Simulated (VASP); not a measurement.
# Bi2Te3 (R-3m) in VASP: electric field gradients with PBE

Aim: the electric field gradients of Bi2Te3 with PBE.

Everything below comes from runs of VASP 6.6.1. Logs are shortened: lines on timing, memory, paths and dates and some standing lists are left out, and cuts for length are marked.

### 1 The cell of the first run

It takes space group R-3m (No. 166, trigonal). Conventional cell: a = 4.418 Å, b = 4.418 Å, c = 32.257 Å, α = 90.00°, β = 90.00°, γ = 120.00°. Within 4.0 Å of Bi (site symmetry 3m) lie 6 Te at 3.07 to 3.27 Å. Within 4.2 Å of Te (site symmetry 3m) lie 3 Bi at 3.07 Å and 3 Te at 4.12 Å. Te (site symmetry -3m) has 6 Bi at 3.27 Å and 12 Te at 4.42 to 4.54 Å within 4.6 Å.

### 2 Electric field gradients, PBE

INCAR

```
PREC = Accurate
ENCUT = 520
EDIFF = 1E-8
ISMEAR = -1
SIGMA = 0.01
LREAL = False
LASPH = True
NELM = 80
ALGO = Normal
ISIF = 2
LWAVE = False
LCHARG = False
GGA = PE
LEFG = True
NBANDS = 32
```

KPOINTS

```
regular mesh
0
Gamma
  9 9 9
```

POSCAR

```
Bi2Te3
1.0
    2.2090652234      1.2754044014     10.7524330131
   -2.2090652234      1.2754044014     10.7524330131
    0.0000000000     -2.5508088028     10.7524330131
Bi Te
2 3
Direct
    0.6031702300      0.6031702300      0.6031702300
    0.3968297700      0.3968297700      0.3968297700
    0.7831922600      0.7831922600      0.7831922600
    0.0000000000      0.0000000000      0.0000000000
    0.2168077400      0.2168077400      0.2168077400
```

Potentials or basis: VASP PAW PBE potentials, release 64 (Bi_d, Te).

Command:

```console
cat potpaw_PBE.64/Bi_d/POTCAR potpaw_PBE.64/Te/POTCAR > POTCAR
mpirun -np 1 vasp_std > vasp.out
```

OUTCAR:

```text
PREC = Accurate
   ENCUT = 520
   EDIFF = 1E-8
   ISMEAR = -1
   LREAL = False
   LASPH = True
   NELM = 80
   ISIF = 2
   GGA = PE

 ion  position               nearest neighbor table
   1  0.603  0.603  0.603-   5 3.07   5 3.07   5 3.07   4 3.27   4 3.27   4 3.27
   2  0.397  0.397  0.397-   3 3.07   3 3.07   3 3.07   4 3.27   4 3.27   4 3.27
   3  0.783  0.783  0.783-   2 3.07   2 3.07   2 3.07
   4  0.000  0.000  0.000-   1 3.27   1 3.27   2 3.27   2 3.27   1 3.27   2 3.27
   5  0.217  0.217  0.217-   1 3.07   1 3.07   1 3.07

  LATTYP: Found a trigonal (rhomboedric) cell.
 ALAT       =    11.0508570369
 COS(alpha) =     0.9200800595

  Lattice vectors:

 A1 = (   2.2090652234,   1.2754044014,  10.7524330131)
 A2 = (  -2.2090652234,   1.2754044014,  10.7524330131)
 A3 = (   0.0000000000,  -2.5508088028,  10.7524330131)

Analysis of symmetry for initial positions (statically):
=====================================================================
 Subroutine PRICEL returns:
 Original cell was already a primitive cell.

 Routine SETGRP: Setting up the symmetry group for a
 trigonal (rhombohedral) supercell.

 Subroutine GETGRP returns: Found 12 space group operations
 (whereof 12 operations were pure point group operations)
 out of a pool of 12 trial point group operations.

The static configuration has the point symmetry D_3d.

Analysis of symmetry for dynamics (positions and initial velocities):
=====================================================================
 Subroutine PRICEL returns:
 Original cell was already a primitive cell.

 Routine SETGRP: Setting up the symmetry group for a
 trigonal (rhombohedral) supercell.

 Subroutine GETGRP returns: Found 12 space group operations
 (whereof 12 operations were pure point group operations)
 out of a pool of 12 trial point group operations.

The dynamic configuration has the point symmetry D_3d.

 Subroutine INISYM returns: Found 12 space group operations
 (whereof 12 operations are pure point group operations),
 and found     1 'primitive' translations

----------------------------------------------------------------------------------------
[... 148 lines left out ...]

 val. band max:        5.0875099188   @ k =   0.0000   0.0000   0.0000
 cond. band min:       5.6822424665   @ k =   0.0000   0.0000   0.0000
 fundamental gap:      0.5947325477
 Fermi energy:         5.3294177404

 k-point     1 :       0.0000    0.0000    0.0000
  band No.  band energies     occupation
      1     -17.8084      2.00000
      2     -17.8084      2.00000
      3     -17.8072      2.00000
      4     -17.8072      2.00000
      5     -17.8015      2.00000
      6     -17.8004      2.00000
[... 829 lines left out ...]
     31       9.8984      0.00000
     32      10.8593      0.00000

 [... further k-points ...]

------------------------ aborting loop because EDIFF is reached ----------------------------------------

  FORCE on cell =-STRESS in cart. coord.  units (eV):
  Direction    XX          YY          ZZ          XY          YZ          ZX
  --------------------------------------------------------------------------------------
  -------------------------------------------------------------------------------------
  Total        0.8353367      0.8353367      0.7420207      0.0000000     -0.0000000      0.0000000
  in kB        7.3630494      7.3630494      6.5405182      0.0000000     -0.0000000      0.0000000
  external PRESSURE =       7.0888723 kB  Pullay stress =       0.0000000 kB

 VOLUME and BASIS-vectors are now :
 -----------------------------------------------------------------------------
  energy-cutoff  :      520.00
  volume of cell :      181.77
      direct lattice vectors                 reciprocal lattice vectors
     2.209065223  1.275404401 10.752433013     0.226340080  0.130677506  0.031000736
    -2.209065223  1.275404401 10.752433013    -0.226340080  0.130677506  0.031000736
     0.000000000 -2.550808803 10.752433013     0.000000000 -0.261355013  0.031000736

 POSITION                                       TOTAL-FORCE (eV/Angst)
 -----------------------------------------------------------------------------------
      0.00000      0.00000     19.45664         0.000000     -0.000000      0.058352
      0.00000      0.00000     12.80066         0.000000      0.000000     -0.058352
      0.00000      0.00000     25.26367         0.000000     -0.000000      0.137023
      0.00000      0.00000      0.00000         0.000000     -0.000000      0.000000
      0.00000      0.00000      6.99363         0.000000      0.000000     -0.137023
 -----------------------------------------------------------------------------------
    total drift:                               -0.000000      0.000000      0.000000

  FREE ENERGIE OF THE ION-ELECTRON SYSTEM (eV)
  ---------------------------------------------------
  free  energy   TOTEN  =       -18.3954783710 eV

  energy  without entropy=      -18.3954783710  energy(sigma->0) =      -18.39547837

 Electric field gradients (V/A^2)
---------------------------------------------------------------------
 ion       V_xx      V_yy      V_zz      V_xy      V_xz      V_yz
---------------------------------------------------------------------
   1      -9.100    -9.100    18.200     0.000    -0.000    -0.000
   2      -9.100    -9.100    18.200    -0.000     0.000    -0.000
   3      22.563    22.563   -45.127    -0.000    -0.000    -0.000
   4     -47.678   -47.678    95.356    -0.000    -0.000    -0.000
   5      22.563    22.563   -45.127     0.000    -0.000    -0.000
---------------------------------------------------------------------

 Electric field gradients after diagonalization (V/A^2)
 (convention: |V_zz| > |V_xx| > |V_yy|)
----------------------------------------------------------------------
 ion       V_xx      V_yy      V_zz     asymmetry (V_yy - V_xx)/ V_zz
----------------------------------------------------------------------
   1      -9.100    -9.100    18.200       0.000
   2      -9.100    -9.100    18.200       0.000
   3      22.563    22.563   -45.127       0.000
   4     -47.678   -47.678    95.356       0.000
   5      22.563    22.563   -45.127       0.000
----------------------------------------------------------------------

           NMR quadrupolar parameters

 Cq : quadrupolar parameter    Cq=e*Q*V_zz/h
 eta: asymmetry parameters     (V_yy - V_xx)/ V_zz
 Q  : nuclear electric quadrupole moment in mb (millibarn)
----------------------------------------------------------------------
 ion       Cq(MHz)       eta       Q (mb)
----------------------------------------------------------------------
   1       0.044       0.000       1.000
   2       0.044       0.000       1.000
   3      -0.109       0.000       1.000
   4       0.231       0.000       1.000
   5      -0.109       0.000       1.000
----------------------------------------------------------------------
```

Wall time 1.8 h (1 thread of Intel Xeon 8259CL, shared host); peak memory 1.4 GiB.

Results:

```
Free energy                             : -18.3955 eV
Pressure                                : 0.7 GPa
Largest force                           : 0.137 eV/Å
Band gap on the k mesh                  : 0.59 eV
Largest electric field gradient by atom : Bi +18.2; Te -45.1, +95.4 (each value once) V/Å²
```

Forces in eV/Å, atoms in the order of the input:
```
Bi   0.000  0.000  0.058
Bi   0.000  0.000 -0.058
Te   0.000  0.000  0.137
Te   0.000  0.000  0.000
Te   0.000  0.000 -0.137
```

Stress tensor (GPa, compression positive):
```
0.74 0.00 0.00
0.00 0.74 0.00
0.00 0.00 0.65
```

Electric field gradients, principal values (V/Å²):
```csv
atom,least,middle,greatest (by size)
1 Bi,-9.100,-9.100,18.200
2 Bi,-9.100,-9.100,18.200
3 Te,22.563,22.563,-45.127
4 Te,-47.678,-47.678,95.356
5 Te,22.563,22.563,-45.127
```

Caveat: without QUAD_EFG the Cq values of the log hold for a quadrupole moment of 1 mb, not for the nuclei; spin-orbit coupling is left out, which moves the levels of the heavy elements. A k mesh can miss the band edges.
